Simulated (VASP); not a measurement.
Runs of VASP 6.6.1 on C. The structure is that of space group P6_3/mmc (No. 194), or close to it. The cells are those of the table. 

```csv
cell,gap on the mesh (eV),pressure (GPa)
"a = 2.456, b = 2.456, c = 6.909 Å, angles 90.0, 90.0, 120.0°, 4 atoms",none,0.8
"a = 2.456, b = 2.456, c = 6.979 Å, angles 90.0, 90.0, 120.0°, 4 atoms",none,(a)
"a = 2.456, b = 2.456, c = 6.838 Å, angles 90.0, 90.0, 120.0°, 4 atoms",none,0.9
"a = 2.456, b = 2.456, c = 6.768 Å, angles 90.0, 90.0, 120.0°, 4 atoms",none,1.0
```

Alike in all rows: task single point; level r2SCAN; potentials or basis VASP PAW PBE potentials, release 64 (C); no spin polarisation; k mesh 24 × 24 × 8; cutoff (eV) 520; smearing gaussian 0.15 eV.

Q: Estimate the missing entries.

A: (a) 0.7.

Caveats: the PAW data sets were made with another functional, which shifts forces and pressure a little.

A gap of «none» marks levels without a gap at the run's occupations.

Run times: 4 timed runs behind this (r2SCAN single point; inputs of 4 atoms) took 4.8 to 6.3 min of wall time each, on one MPI rank of Intel Xeon Platinum 8488C (Sapphire Rapids). Launch command: `mpirun -np 1 vasp_std > vasp.out`. The hosts were shared with other jobs.
